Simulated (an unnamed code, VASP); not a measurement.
# SnTe: VASP beside the unnamed code

Contents of POSCAR:

```
SnTe
1.0
    0.0000000000      3.6111460000      3.6111460000
    3.6111460000      0.0000000000      3.6111460000
    3.6111460000      3.6111460000      0.0000000000
Sn Te
1 1
Direct
    0.0000000000      0.0000000000      0.0000000000
    0.2500000000      0.2500000000      0.2500000000
```

Contents of INCAR.step1:

```
PREC = Accurate
ENCUT = 400
EDIFF = 1E-5
ISMEAR = 0
SIGMA = 0.01
LREAL = False
LASPH = True
NELM = 120
ALGO = Normal
ISIF = 2
LWAVE = True
LCHARG = False
NBANDS = 17
GGA = PE
GGA_COMPAT = False
```

Contents of INCAR.step2:

```
PREC = Accurate
ENCUT = 400
EDIFF = 1E-6
ISMEAR = 0
SIGMA = 0.01
LREAL = False
LASPH = True
NELM = 120
ALGO = Normal
ISIF = 2
LWAVE = False
LCHARG = False
GGA = PE
LHFCALC = True
AEXX = 0.25
PRECFOCK = Normal
NBANDS = 17
ISTART = 1
GGA_COMPAT = False
```

File KPOINTS:

```
regular mesh
0
Gamma
  4 4 4
```

Input for the unnamed code:

```yaml
crystal:
  lattice:
    bravais: fcc
    a: 7.222292
  space_group: 216
  atoms:
    - { symbol: Sn, position: [0.0, 0.0, 0.0] }
    - { symbol: Te, position: [0.25, 0.25, 0.25] }
  reduce_to_primitive: true
basis:
  ecutwfc: 450.0
kpoints:
  mp_grid:
    grid: [4, 4, 4]
    shift: [0.0, 0.0, 0.0]
hamiltonian:
  xc: pbe0
  pseudopotentials:
    kind: paw
    paw:
      folder: soft_1
scf:
  occupations:
    method: fixed
output:
  eigenvalues: true
```

Alike in both runs: task single point; functional PBE0; k mesh 4 × 4 × 4; no spin polarisation.

|  | VASP | unnamed code |
| --- | --- | --- |
| version | VASP 6.6.1 | unnamed code |
| potentials or method | VASP PAW PBE potentials, release 64 (Sn_d, Te), cutoff 400 eV | plane waves, PAW |
| occupations | gaussian, width 0.01 eV | fixed |
| valence electrons in the cell | 20 | 30 |

|  | VASP | unnamed code | unnamed code less VASP |
| --- | --- | --- | --- |
| gap on the k mesh at the Fermi level (eV) | 0.99 | 0.96 | -0.030 |

VASP's potentials hold 20 valence electrons a cell and the unnamed code's 30, so a difference there can come from the potentials and not from the codes.

Spin-orbit coupling is off throughout.
